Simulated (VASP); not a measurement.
The system is MnO.

```xyz
2
Lattice="2.9695 0.0000 0.0000 -1.4847 2.5717 0.0000 0.0000 0.0000 2.8981" Properties=species:S:1:pos:R:3 pbc="T T T"
Mn    0.0000    0.0000    0.0000
O     1.4847    0.8572    1.4490
```

- Program: VASP 6.6.1
- Task: relaxation of cell and atoms
- Functional: PBEsol-based screened hybrid with 25 % exact exchange
- Potentials or basis: VASP PAW PBE potentials, release 64 (Mn_pv, O)
- Cutoff: 600 eV
- k mesh: 5 × 5 × 5
- Occupations: fermi-dirac, width 0.05 eV
- Spin: collinear spin, ferromagnetic start
- Starting moments: [4.0, 0.0] μB

At the start: pressure -4.8 GPa; volume 11.07 Å³/atom.

Where does the relaxation end?

Over 5 steps the energy falls by 34.5 meV/atom and the volume is 10.85 Å³/atom (-2.0 %); space group P-6m2 (No. 187, to 0.1 Å) before and after; moment 5.00 μB per cell.

Step by step:
```
step  energy change (eV)  largest force (eV/Å)  pressure (GPa)  volume (Å³)
   1              0.0000                0.0000           -4.80        22.13
   2             -0.0487                0.0000            6.25        21.04
   3             -0.0666                0.0000            2.09        21.41
   4             -0.0689                0.0000           -0.65        21.78
   5             -0.0691                0.0000           -0.04        21.70
```

Final structure:
```
Mn O
1.0
     3.00825    0.00000    0.00000
    -1.50412    2.60522    0.00000
     0.00000    0.00000    2.76879
Mn O
1 1
Cartesian
  0.0000 0.0000 0.0000
  1.5041 0.8684 1.3844
```

Caveat: the k points lie up to 0.48 Å⁻¹ apart in the final cell; the PAW data sets were made with another functional, which shifts forces and pressure a little; a cell with one magnetic atom can't hold antiferromagnetic order, which such compounds often take.

The VASP run behind this (2 atoms in its input) took 51 min on 2 MPI ranks of Intel Xeon Platinum 8488C (Sapphire Rapids). Launch command: `mpirun -np 2 vasp_std > vasp.out`. The host was shared with other jobs.
